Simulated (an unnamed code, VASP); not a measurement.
# PtSe2: VASP beside the unnamed code

POSCAR

```
PtSe2
1.0
    3.7286503637      0.0881825811      0.0000000000
   -1.7879568265      3.1850146463      0.0000000000
    0.0000000000      0.0000000000      5.2771566385
Pt Se
1 2
Direct
    0.0000000000      0.0000000000      0.0000000000
    0.3400630707      0.6663041505      0.2464462418
    0.6599369293      0.3336958495      0.7535537582
```

Contents of INCAR.step1:

```
ALGO     = Normal         # electronic algorithm
EDIFF    = 1E-4           # SCF threshold, eV
ENCUT    = 520            # plane-wave cutoff, eV
GGA      = PE             # functional
ISMEAR   = -1             # smearing method
LASPH    = T              # aspherical terms in the spheres
LCHARG   = F              # write CHGCAR
LREAL    = F              # projectors in reciprocal space
LWAVE    = T              # write WAVECAR
NBANDS   = 18             # bands
NELM     = 60             # most SCF steps
PREC     = Accurate       # precision mode
SIGMA    = 0.02           # smearing width, eV
```

INCAR.step2

```
ALGO     = Normal         # electronic algorithm
EDIFF    = 1E-7           # SCF threshold, eV
ENCUT    = 520            # plane-wave cutoff, eV
ISIF     = 2              # what is computed and relaxed
ISMEAR   = -1             # smearing method
ISTART   = 1            
LASPH    = T              # aspherical terms in the spheres
LCHARG   = F              # write CHGCAR
LMIXTAU  = T            
LREAL    = F              # projectors in reciprocal space
LWAVE    = F              # write WAVECAR
METAGGA  = R2SCAN         # meta-GGA
NBANDS   = 18             # bands
NELM     = 60             # most SCF steps
PREC     = Accurate       # precision mode
SIGMA    = 0.02           # smearing width, eV
```

File KPOINTS:

```
k-points
0
Gamma
  12 12 6
```

Input for the unnamed code:

```yaml
crystal:
  lattice:
    - [3.7286503637, 0.0881825811, 0.0]
    - [-1.7879568265, 3.1850146463, 0.0]
    - [0.0, 0.0, 5.2771566385]
  atoms:
    - { symbol: Pt, position: [0.0, 0.0, 0.0] }
    - { symbol: Se, position: [0.3400630707, 0.6663041505, 0.2464462418] }
    - { symbol: Se, position: [0.6599369293, 0.3336958495, 0.7535537582] }
kpoints:
  mp_grid: { grid: [12, 12, 6] }
  band_path:
    path:
      - [0.0, 0.0, 0.0]
      - [0.5, 0.0, 0.0]
      - [0.3333333333, 0.3333333333, 0.0]
      - [0.0, 0.0, 0.5]
      - [0.5, 0.0, 0.5]
      - [0.3333333333, 0.3333333333, 0.5]
      - [0.3, 0.3, 0.0]
      - [0.0, 0.25, 0.3333333333]
    npoints: 1
hamiltonian:
  xc: r2scan
scf:
  occupations: { method: fermi_dirac, width: 0.02 }
  n_extra_bands: 4
output:
  forces: true
  stress: true
  eigenvalues: true
```

Change from the starting cell: shear_xy strain +4.7%.

Alike in both runs: task single point; functional r2SCAN; k mesh 12 × 12 × 6; occupations fermi-dirac, width 0.02 eV; no spin polarisation.

```csv
,VASP,unnamed code
version,VASP 6.6.1,unnamed code
potentials or method,"VASP PAW PBE potentials, release 64 (Pt, Se)","plane waves, PAW"
plane-wave cutoff (eV),520,500
valence electrons in the cell,22,50
```

```csv
,VASP,unnamed code,unnamed code less VASP
pressure (GPa),1.5,1.4,-0.07
"traceless stress, the component that is largest in VASP (GPa)",-2.91,-2.92,-0.008
rms of the force components (eV/Å),0.012,0.018,+0.0059
```

VASP's potentials were made for PBE, not for r2SCAN. Atom by atom the forces differ by 0.006 eV/Å (rms over components). With one functional, cell and mesh, what is left measures potentials, basis and numerics. VASP's potentials hold 22 valence electrons a cell and the unnamed code's 50, so a difference there can come from the potentials and not from the codes.

Neither program's run includes spin-orbit coupling.
